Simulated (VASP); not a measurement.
The system is SiO2.

```
Si O
1.0
     2.83647    0.00000    0.00000
     0.00000    2.83647    0.00000
     0.00000    0.00000    9.61485
Si O
2 4
Direct
  0.00000 0.00000 0.00000
  0.50000 0.50000 0.50000
  0.00000 0.50000 0.41086
  0.00000 0.50000 0.91086
  0.50000 0.00000 0.58914
  0.50000 0.00000 0.08914
```

* Program: VASP 6.6.1
* Task: relaxation of cell and atoms
* Functional: r2SCAN
* Potentials or basis: VASP PAW PBE potentials, release 64 (Si, O)
* Cutoff: 600 eV
* k mesh: 8 × 8 × 4
* Occupations: fermi-dirac, width 0.02 eV
* Spin: no spin polarisation

At the start: pressure -5.2 GPa; volume 12.89 Å³/atom.

Q: How do energy, volume and symmetry change on relaxing?

A: Over 35 steps the energy falls by 21.4 meV/atom and the volume is 10.78 Å³/atom (-16.4 %); space group P4_2/nmc (No. 137, to 0.1 Å) before and after.

The path:
| step | energy change (eV) | largest force (eV/Å) | pressure (GPa) | volume (Å³) |
| --- | --- | --- | --- | --- |
| 1 | 0.0000 | 0.4951 | -5.23 | 77.36 |
| 2 | 0.0913 | 1.1578 | 10.47 | 72.74 |
| 3 | -0.0363 | 0.0413 | -0.26 | 75.70 |
| 4 | -0.0363 | 0.0529 | -0.16 | 75.67 |
| 5 | -0.0391 | 0.0694 | -0.22 | 75.46 |
| 6 | -0.0465 | 0.1193 | -0.38 | 74.83 |
| 7 | -0.0567 | 0.2226 | -0.66 | 73.55 |
| 8 | -0.0562 | 0.4310 | -0.97 | 70.89 |
| 9 | -0.0594 | 0.3476 | -0.82 | 72.08 |
| 10 | -0.0605 | 0.3454 | -0.85 | 71.98 |
| 11 | -0.0638 | 0.3332 | -0.95 | 71.68 |
| 12 | -0.0702 | 0.3131 | -1.15 | 71.09 |
| 13 | -0.0818 | 0.2765 | -1.48 | 69.89 |
| 14 | -0.0989 | 0.2166 | -1.84 | 67.49 |
| 15 | -0.0891 | 0.1279 | -1.09 | 62.62 |
| 16 | -0.1017 | 0.2454 | -1.43 | 65.66 |
| 17 | -0.1156 | 0.2169 | -0.38 | 65.07 |
| 18 | -0.1236 | 0.1430 | 2.24 | 63.63 |
| 19 | -0.1252 | 0.1659 | 1.46 | 64.05 |
| 20 | -0.1268 | 0.1204 | -0.86 | 64.33 |
| 21 | -0.1279 | 0.0081 | 0.04 | 64.22 |
| 22 | -0.1279 | 0.0038 | 0.06 | 64.22 |
| 23 | -0.1279 | 0.0079 | 0.09 | 64.24 |
| 24 | -0.1280 | 0.0046 | 0.08 | 64.29 |
| 25 | -0.1282 | 0.0052 | 0.10 | 64.41 |
| 26 | -0.1283 | 0.0045 | 0.14 | 64.64 |
| 27 | -0.1283 | 0.0198 | -0.19 | 64.77 |
| 28 | -0.1284 | 0.0112 | -0.04 | 64.71 |
| 29 | -0.1284 | 0.0107 | -0.04 | 64.70 |
| 30 | -0.1284 | 0.0062 | 0.04 | 64.67 |
| 31 | -0.1284 | 0.0107 | 0.00 | 64.69 |
| 32 | -0.1284 | 0.0092 | -0.03 | 64.70 |
| 33 | -0.1284 | 0.0092 | -0.03 | 64.70 |
| 34 | -0.1284 | 0.0095 | -0.02 | 64.70 |
| 35 | -0.1284 | 0.0000 | 0.03 | 64.71 |

Final structure:
```
Si O
1.0
     2.82948    0.00000    0.00000
     0.00000    2.82948    0.00000
     0.00000    0.00000    8.08235
Si O
2 4
Direct
  0.00000 0.00000 0.00000
  0.50000 0.50000 0.50000
  0.00000 0.50000 0.39690
  0.00000 0.50000 0.89690
  0.50000 0.00000 0.60310
  0.50000 0.00000 0.10310
```

Caveat: the volume moved by over 15 % at a fixed basis, so the end points are rough; the PAW data sets were made with another functional, which shifts forces and pressure a little.

Time and hardware: the r2SCAN cell relaxation behind this (6 atoms in its input) needed 62 min on one MPI rank of Intel Xeon Platinum 8488C (Sapphire Rapids). Command: `mpirun -np 1 vasp_std > vasp.out`. The host was shared, so the time is rough.
